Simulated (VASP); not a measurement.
The system is Dy3GaS2.

```xyz
6
Lattice="4.6735 0.0000 0.0000 -2.3367 4.0473 0.0000 0.0000 0.0000 8.6537" Properties=species:S:1:pos:R:3 pbc="T T T"
Dy    0.0000    2.6982    5.5709
Dy    0.0000    2.6982    3.0828
Dy    0.0000    2.6982    0.0000
Ga    2.3367    1.3491    4.3269
S     0.0000    0.0000    7.5791
S     0.0000    0.0000    1.0746
```

The cell was generated, and may not be a known phase.

| Quantity | Value |
| --- | --- |
| Program | VASP 6.6.1 |
| Task | relaxation of cell and atoms |
| Functional | PBE |
| Potentials or basis | VASP PAW PBE potentials, release 64 (Dy_3, Ga_d, S), 4f in core |
| Cutoff | 500 eV |
| k mesh | 4 × 4 × 2 |
| Occupations | gaussian, width 0.2 eV |
| Spin | no spin polarisation |

At the start: pressure 2.0 GPa; volume 27.28 Å³/atom.

Q: How do energy, volume and symmetry change on relaxing?

A: Over 11 steps the energy falls by 1282.7 meV/atom and the volume is 23.15 Å³/atom (-15.1 %); space group P-6m2 (No. 187, to 0.1 Å) before and after.

The path:
| step | energy change (eV) | largest force (eV/Å) | pressure (GPa) | volume (Å³) |
| --- | --- | --- | --- | --- |
| 1 | 0.0000 | 3.6487 | 2.00 | 163.69 |
| 2 | -4.8869 | 2.2649 | -5.19 | 169.22 |
| 3 | -6.2645 | 0.9576 | -8.67 | 170.26 |
| 4 | -6.3987 | 0.7325 | -9.23 | 170.20 |
| 5 | -7.4150 | 0.3877 | 5.68 | 129.58 |
| 6 | -7.6175 | 0.5351 | -0.35 | 139.38 |
| 7 | -7.6618 | 0.3583 | 0.14 | 138.65 |
| 8 | -7.6784 | 0.2429 | 0.78 | 137.81 |
| 9 | -7.6899 | 0.0981 | -0.73 | 140.42 |
| 10 | -7.6909 | 0.1295 | -0.43 | 139.85 |
| 11 | -7.6960 | 0.0164 | 0.01 | 138.89 |

Final structure:
```xyz
6
Lattice="3.8072 0.0000 0.0000 -1.9036 3.2971 0.0000 0.0000 0.0000 11.0642" Properties=species:S:1:pos:R:3 pbc="T T T"
Dy    0.0000    2.1981    7.5112
Dy    0.0000    2.1981    3.5530
Dy    0.0000    2.1981    0.0000
Ga    1.9036    1.0990    5.5321
S     3.8072    0.0000    9.2916
S     3.8072    0.0000    1.7726
```

Caveat: the k points lie up to 0.48 Å⁻¹ apart in the final cell, too coarse for converged energies and pressures of a metal; the volume moved by over 15 % at a fixed basis, so the end points are rough; the run has no spin polarisation.

Cost: the PBE cell relaxation behind this (6 atoms in its input) took 7.7 min of wall time on one MPI rank of Intel Xeon Platinum 8488C (Sapphire Rapids). The command was `mpirun -np 1 vasp_std > vasp.out`. The host was shared, so the time is rough.
